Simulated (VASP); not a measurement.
# SnO2 (Pnnm) in VASP: a series of runs, part 2 of 2

VASP 6.6.1. Earlier steps stand in the parts before.

## (3) Single point, PBEsol

Input file INCAR:

```
PREC = Accurate
ENCUT = 600
EDIFF = 1E-6
ISMEAR = 0
SIGMA = 0.05
LREAL = F
LASPH = T
NELM = 120
ALGO = Normal
ISIF = 2
LWAVE = F
LCHARG = T
GGA = PS
LELF = T
LVHAR = T
NBANDS = 35
GGA_COMPAT = F
```

Input file KPOINTS:

```
Automatic mesh
0
Gamma
  6 6 10
```

Input file POSCAR:

```
SnO2
1.0
    4.9625468704      0.0000000000      0.0000000000
    0.0000000000      4.9644489771      0.0000000000
    0.0000000000      0.0000000000      3.0630758310
Sn O
2 4
Direct
    0.5000000000      0.5000000000      0.5000000000
    0.0000000000      0.0000000000      0.0000000000
    0.3064962475      0.3066616298      0.0000000000
    0.8064962475      0.1933383702      0.5000000000
    0.1935037525      0.8066616298      0.5000000000
    0.6935037525      0.6933383702      0.0000000000
```

Potentials or basis: VASP PAW PBE potentials, release 64 (Sn_d, O).

Run with:

```sh
$ cat potpaw_PBE.64/Sn_d/POTCAR potpaw_PBE.64/O/POTCAR > POTCAR
$ mpirun -np 1 vasp_std > vasp.out
```

OUTCAR:

```text
PREC = Accurate
   ENCUT = 600
   EDIFF = 1E-6
   ISMEAR = 0
   LREAL = F
   LASPH = T
   NELM = 120
   ISIF = 2
   GGA = PS

 ion  position               nearest neighbor table
   1  0.500  0.500  0.500-   3 2.05   6 2.05   3 2.05   6 2.05   5 2.15   4 2.15
   2  0.000  0.000  0.000-   4 2.05   5 2.05   4 2.05   5 2.05   3 2.15   6 2.15
   3  0.306  0.307  0.000-   1 2.05   1 2.05   2 2.15
   4  0.806  0.193  0.500-   2 2.05   2 2.05   1 2.15
   5  0.194  0.807  0.500-   2 2.05   2 2.05   1 2.15
   6  0.694  0.693  0.000-   1 2.05   1 2.05   2 2.15

  LATTYP: Found a simple orthorhombic cell.
 ALAT       =     3.0630758310
 B/A-ratio  =     1.6201188427
 C/A-ratio  =     1.6207398220

  Lattice vectors:

 A1 = (   0.0000000000,   0.0000000000,   3.0630758310)
 A2 = (   4.9625468704,   0.0000000000,   0.0000000000)
 A3 = (   0.0000000000,   4.9644489771,   0.0000000000)

Analysis of symmetry for initial positions (statically):
=====================================================================
 Subroutine PRICEL returns:
 Original cell was already a primitive cell.

 Routine SETGRP: Setting up the symmetry group for a
 simple orthorhombic supercell.

 Subroutine GETGRP returns: Found  8 space group operations
 (whereof  4 operations were pure point group operations)
 out of a pool of  8 trial point group operations.

The static configuration has the point symmetry C_2h.
 The point group associated with its full space group is D_2h.

Analysis of symmetry for dynamics (positions and initial velocities):
=====================================================================
 Subroutine PRICEL returns:
 Original cell was already a primitive cell.

 Routine SETGRP: Setting up the symmetry group for a
 simple orthorhombic supercell.

 Subroutine GETGRP returns: Found  8 space group operations
 (whereof  4 operations were pure point group operations)
 out of a pool of  8 trial point group operations.

The dynamic configuration has the point symmetry C_2h.
 The point group associated with its full space group is D_2h.

 Subroutine INISYM returns: Found  8 space group operations
 (whereof  4 operations are pure point group operations),
 and found     1 'primitive' translations

----------------------------------------------------------------------------------------

                                     Primitive cell

  volume of cell :      75.4629

  direct lattice vectors                    reciprocal lattice vectors
     4.962546870  0.000000000  0.000000000     0.201509432  0.000000000  0.000000000
     0.000000000  4.964448977  0.000000000     0.000000000  0.201432224  0.000000000
     0.000000000  0.000000000  3.063075831     0.000000000  0.000000000  0.326469227

  length of vectors
     4.962546870  4.964448977  3.063075831     0.201509432  0.201432224  0.326469227

  position of ions in fractional coordinates (direct lattice)
     0.500000000  0.500000000  0.500000000
     0.000000000  0.000000000  0.000000000
     0.306496248  0.306661630  0.000000000
     0.806496248  0.193338370  0.500000000
     0.193503752  0.806661630  0.500000000
     0.693503752  0.693338370  0.000000000

  ion indices of the primitive-cell ions
   primitive index   ion index
                 1           1
                 2           2
                 3           3
[... 34 lines left out ...]
  0.333333  0.000000  0.000000      2.000000
  0.500000  0.000000  0.000000      1.000000
  0.000000  0.166667  0.000000      2.000000
  0.166667  0.166667  0.000000      4.000000
[... 16 lines left out ...]
  0.333333  0.166667  0.100000      8.000000
  0.500000  0.166667  0.100000      4.000000
 [... further k-points ...]
   k-points           NKPTS =     96   k-points in BZ     NKDIM =     96   number of bands    NBANDS=     35
   number of dos      NEDOS =    301   number of ions     NIONS =      6
   total plane-waves  NPLWV =  38400
   dimension x,y,z NGX =    40 NGY =   40 NGZ =   24
   dimension x,y,z NGXF=    80 NGYF=   80 NGZF=   48
   ions per type =               2   4
   NGX,Y,Z   is equivalent  to a cutoff of  13.40, 13.39, 13.03 a.u.
   NGXF,Y,Z  is equivalent  to a cutoff of  26.80, 26.79, 26.05 a.u.
 SYSTEM =  unknown system
   PREC   = accura    normal or accurate (medium, high low for compatibility)
   ISTART =      0    job   : 0-new  1-cont  2-samecut
   ICHARG =      2    charge: 1-file 2-atom 10-const
   ISPIN  =      1    spin polarized calculation?
   LNONCOLLINEAR =      F non collinear calculations
   LSORBIT =      F    spin-orbit coupling
   LASPH  =      T    aspherical Exc in radial PAW
   ENCUT  =  600.0 eV  44.10 Ry    6.64 a.u.   9.91  9.92  6.12*2*pi/ulx,y,z
   NELM   =    120;   NELMIN=  2; NELMDL= -5     # of ELM steps
   EDIFF  = 0.1E-05   stopping-criterion for ELM
   LREAL  =      F    real-space projection
   EDIFFG = 0.1E-04   stopping-criterion for IOM
   NSW    =      0    number of steps for IOM
   IBRION =     -1    ionic relax: 0-MD 1-quasi-New 2-CG
   NFREE  =      0    steps in history (QN), initial steepest desc. (CG)
   ISIF   =      2    stress and relaxation
   ISYM   =      2    0-nonsym 1-usesym 2-fastsym
   POTIM  = 0.5000    time-step for ionic-motion
   TEBEG  =    0.0;   TEEND  =   0.0 temperature during run
   PSTRESS=    0.0 pullay stress
   NELECT =      52.0000    total number of electrons
   NUPDOWN=      -1.0000    fix difference up-down
   EMIN   =  10.00;   EMAX   =-10.00  energy-range for DOS
   EFERMI =   0.00;   METHOD = LEGACY
   ISMEAR =     0;   SIGMA  =   0.05  broadening in eV -4-tet -1-fermi 0-gaus
   EFERMI_NEDOS =   21; number of points for ismear=-14 and -15
   IALGO  =     38    algorithm
   IMIX   =      4    mixing-type and parameters
     AMIX     =   0.40;   BMIX     =  1.00
     AMIX_MAG =   1.60;   BMIX_MAG =  1.00
  volume/ion in A,a.u.               =      12.58        84.87
  Fermi-wavevector in a.u.,A,eV,Ry     =   1.445988  2.732522 28.448182  2.090882
  Thomas-Fermi vector in A             =   2.564108
   LORBIT       =      0    0 simple, 1 ext, 2 COOP (PROOUT), +10 PAW based schemes
   GGA     = PS    functional components
   LHFCALC =     F    Hartree Fock is set to
   AEXX    =    0.0000 exact exchange contribution
   IVDW    =     0    specifies the selected vdW correction
   LEPSILON=     F    determine dielectric tensor
   LRPA    =     F    only Hartree local field effects (RPA)
 non-spin polarized calculation
 Gauss-broadening in eV      SIGMA  =   0.05
  energy-cutoff  :      600.00
  volume of cell :       75.46
 maximum number of plane-waves:      2540
 NGX is ok and might be reduce to    40

 number of electron      52.0000016 magnetization

 Free energy of the ion-electron system (eV)
  ---------------------------------------------------
  ext. energy  EPLUGINS =         0.00000000
  ---------------------------------------------------
  free energy    TOTEN  =       -39.43252375 eV

  energy without entropy =      -39.43252375  energy(sigma->0) =      -39.43252375

 E-fermi :   5.6427     XC(G=0): -11.2095

 val. band max:        5.3450080082   @ k =   0.0000   0.0000   0.0000
 cond. band min:       6.2608068658   @ k =   0.0000   0.0000   0.0000
 fundamental gap:      0.9157988576
 Fermi energy:         5.6427082863

 k-point     1 :       0.0000    0.0000    0.0000
  band No.  band energies     occupation
      1     -15.6770      2.00000
      2     -15.1315      2.00000
      3     -14.7141      2.00000
      4     -14.6701      2.00000
      5     -14.6701      2.00000
      6     -14.5712      2.00000
[... 901 lines left out ...]
     34      17.1077      0.00000
     35      17.7132      0.00000

 [... further k-points ...]

------------------------ aborting loop because EDIFF is reached ----------------------------------------

  FORCE on cell =-STRESS in cart. coord.  units (eV):
  Direction    XX          YY          ZZ          XY          YZ          ZX
  --------------------------------------------------------------------------------------
  -------------------------------------------------------------------------------------
  Total       -3.3516923     -3.3641689      4.9491913      0.0000000      0.0000000      0.0000000
  in kB      -71.1608784    -71.4257743    105.0779048      0.0000000      0.0000000      0.0000000
  external PRESSURE =     -12.5029160 kB  Pullay stress =       0.0000000 kB

 VOLUME and BASIS-vectors are now :
 -----------------------------------------------------------------------------
  energy-cutoff  :      600.00
  volume of cell :       75.46
      direct lattice vectors                 reciprocal lattice vectors
     4.962546870  0.000000000  0.000000000     0.201509432  0.000000000  0.000000000
     0.000000000  4.964448977  0.000000000     0.000000000  0.201432224  0.000000000
     0.000000000  0.000000000  3.063075831     0.000000000  0.000000000  0.326469227

 POSITION                                       TOTAL-FORCE (eV/Angst)
 -----------------------------------------------------------------------------------
      2.48127      2.48222      1.53154         0.000000      0.000000      0.000000
      0.00000      0.00000      0.00000         0.000000      0.000000      0.000000
      1.52100      1.52241      0.00000        -0.063520     -0.063706     -0.000000
      4.00228      0.95982      1.53154        -0.063520      0.063706     -0.000000
      0.96027      4.00463      1.53154         0.063520     -0.063706      0.000000
      3.44154      3.44204      0.00000         0.063520      0.063706      0.000000
 -----------------------------------------------------------------------------------
    total drift:                               -0.000000      0.000000     -0.000000

  FREE ENERGIE OF THE ION-ELECTRON SYSTEM (eV)
  ---------------------------------------------------
  free  energy   TOTEN  =       -39.4325237456 eV

  energy  without entropy=      -39.4325237456  energy(sigma->0) =      -39.43252375
```

OSZICAR:

```text
N       E                     dE             d eps       ncg     rms          rms(c)
DAV:   1     0.673384589897E+03    0.67338E+03   -0.27864E+04  7403   0.248E+03
DAV:   2     0.652457741843E+02   -0.60814E+03   -0.57383E+03  7224   0.649E+02
DAV:   3    -0.388107167454E+02   -0.10406E+03   -0.10177E+03  7305   0.218E+02
DAV:   4    -0.446538504121E+02   -0.58431E+01   -0.57950E+01  8489   0.549E+01
DAV:   5    -0.448027143904E+02   -0.14886E+00   -0.14864E+00  8428   0.932E+00    0.147E+01
DAV:   6    -0.394403232558E+02    0.53624E+01   -0.14986E+01 10513   0.616E+01    0.611E+00
DAV:   7    -0.394879844443E+02   -0.47661E-01   -0.17340E+00  7770   0.732E+00    0.314E+00
DAV:   8    -0.394417046575E+02    0.46280E-01   -0.17788E-01 10020   0.357E+00    0.700E-01
DAV:   9    -0.394319780405E+02    0.97266E-02   -0.28319E-02 10766   0.274E+00    0.119E-01
DAV:  10    -0.394324867312E+02   -0.50869E-03   -0.36318E-03  9393   0.526E-01    0.427E-02
DAV:  11    -0.394325245298E+02   -0.37799E-04   -0.13085E-04 10721   0.982E-02    0.227E-02
DAV:  12    -0.394325259217E+02   -0.13919E-05   -0.89687E-06  9611   0.248E-02    0.130E-02
DAV:  13    -0.394325237038E+02    0.22179E-05   -0.74237E-06  8233   0.327E-02    0.190E-03
DAV:  14    -0.394325237456E+02   -0.41786E-07   -0.53435E-07  4378   0.553E-03
   1 F= -.39432524E+02 E0= -.39432524E+02  d E =-.314974E-19
```

It took 4.4 min on 1 thread of Oxide Virtual Turin-like, shared host; peak memory 0.32 GiB.

Results:

```yaml
Free_energy: -39.4325 eV
Pressure: -1.3 GPa
Largest_force: 0.090 eV/Å
Band_gap_on_the_k_mesh: 0.92 eV
```

Forces in eV/Å, atoms in the order of the input:
```
Sn   0.000  0.000  0.000
Sn   0.000  0.000  0.000
O   -0.064 -0.064  0.000
O   -0.064  0.064  0.000
O    0.064 -0.064  0.000
O    0.064  0.064  0.000
```

Levels at points of the mesh, in eV from the valence-band top:
| k point | band 22 | band 23 | band 24 | band 25 | band 26 | band 27 | band 28 | band 29 | band 30 | band 31 |
| --- | --- | --- | --- | --- | --- | --- | --- | --- | --- | --- |
| (0.00, 0.00, 0.00) | -1.03 | -1.03 | -0.86 | -0.85 | 0.00 | 0.92 | 6.30 | 6.44 | 6.44 | 9.83 |
| (0.50, 0.00, 0.00) | -1.99 | -1.01 | -1.01 | -0.71 | -0.71 | 3.89 | 3.89 | 7.30 | 7.30 | 9.79 |
| (0.00, 0.50, 0.00) | -1.99 | -1.01 | -1.01 | -0.71 | -0.71 | 3.89 | 3.89 | 7.30 | 7.30 | 9.78 |
| (0.50, 0.50, 0.00) | -1.84 | -1.08 | -1.08 | -1.00 | -1.00 | 4.47 | 4.47 | 7.46 | 7.46 | 9.74 |
| (0.00, 0.00, 0.50) | -2.59 | -1.49 | -1.49 | -1.19 | -1.19 | 5.61 | 5.61 | 8.89 | 8.89 | 9.86 |
| (0.50, 0.00, 0.50) | -1.67 | -1.07 | -1.07 | -0.88 | -0.88 | 5.80 | 5.80 | 7.00 | 7.00 | 11.11 |
| (0.00, 0.50, 0.50) | -1.67 | -1.07 | -1.07 | -0.88 | -0.88 | 5.80 | 5.80 | 7.00 | 7.00 | 11.12 |
| (0.50, 0.50, 0.50) | -2.55 | -0.98 | -0.98 | -0.87 | -0.87 | 4.22 | 4.22 | 8.38 | 8.38 | 10.33 |

Caveat: the stress differs along the axes, from -7 to 11 GPa; the PAW data sets were made with another functional, which shifts forces and pressure a little; spin-orbit coupling is left out, which moves the levels of the heavy elements.
